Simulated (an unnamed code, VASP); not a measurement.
**Si: VASP beside the unnamed code**

The input INCAR:

```
SYSTEM = Si
  PREC = Accurate
  ENCUT = 600
  EDIFF = 1E-6
  ISMEAR = 0
  SIGMA = 0.1
  LREAL = .False.
  LASPH = .True.
  NELM = 60
  ALGO = Normal
  ISIF = 3
  LWAVE = .False.
  LCHARG = .False.
  GGA = PE
  IBRION = 2
  NSW = 90
  EDIFFG = -0.04
```

File KPOINTS:

```
regular mesh
0
Gamma
  6 6 6
  0 0 0
```

File POSCAR:

```
Si
1.0
    1.9677865900      1.1361021200      2.9799001800
   -1.9677865900      1.1361021200      2.9799001800
    0.0000000000     -2.2722042400      2.9799001800
Si
2
Direct
    0.5941707900      0.5941707900      0.5941707900
    0.4058292100      0.4058292100      0.4058292100
```

Input for the unnamed code:

```yaml
crystal:
  lattice:
    - [1.96778659, 1.13610212, 2.97990018]
    - [-1.96778659, 1.13610212, 2.97990018]
    - [0.0, -2.27220424, 2.97990018]
  atoms:
    - { symbol: Si, position: [0.59417079, 0.59417079, 0.59417079] }
    - { symbol: Si, position: [0.40582921, 0.40582921, 0.40582921] }
basis:
  ecutwfc: 420
kpoints:
  mp_grid: { grid: [6, 6, 6] }
hamiltonian:
  xc: pbe
scf:
  occupations: { method: gaussian, width: 0.1 }
  lower_state_search: "off"
output:
  forces: true
  stress: true
  eigenvalues: true
relax:
  adjacent_minimum: "off"
  f_tol: 0.04
  max_steps: 70
  cell: { stress_tol: 0.4 }
```

Alike in both runs: task relaxation of cell and atoms; functional PBE; k mesh 6 × 6 × 6; occupations gaussian, width 0.1 eV; no spin polarisation.

|  | VASP | unnamed code |
| --- | --- | --- |
| version | VASP 6.6.1 | unnamed code |
| potentials or method | VASP PAW PBE potentials, release 64 (Si), cutoff 600 eV | scalar-relativistic, plane waves, PAW |
| valence electrons in the cell | 8 | 8 |

The unnamed code gave:

| Property | Result |
| --- | --- |
| gap on the k mesh at the Fermi level, each at its own relaxed structure (eV) | 0.74 |
| relaxed volume (Å³/atom) | 20.48 |
| relaxed cell length with the largest relative difference (Å) | 3.871 |

**Question.** Which values does VASP return?

**Answer.** gap on the k mesh at the Fermi level, each at its own relaxed structure (eV): 0.20; relaxed volume (Å³/atom): 27.06; relaxed cell length with the largest relative difference (Å): 4.748.

Noted on VASP's run: the volume moved by over 15 %.

Cost of the runs:

|  | VASP | unnamed code |
| --- | --- | --- |
| wall time | not given | 4.7 s |
| run on | 1 core | 1 thread |
| processor | AMD EPYC 7R13 (Zen 3) | Intel Xeon Platinum 8488C (Sapphire Rapids) |
| launch command | `mpirun -np 1 vasp_std > vasp.out` | `dft run input.yaml --threads 1 --pin off --max-ram 2560MiB --backend cpu --events-out ev --progress --plain --runs-dir out` |

Each time is that of a single run on a host shared with other jobs, which can slow it. The unnamed code's time covers its whole relaxation, of 7 steps. The unnamed code was a development build. These times show the scale of the cost.
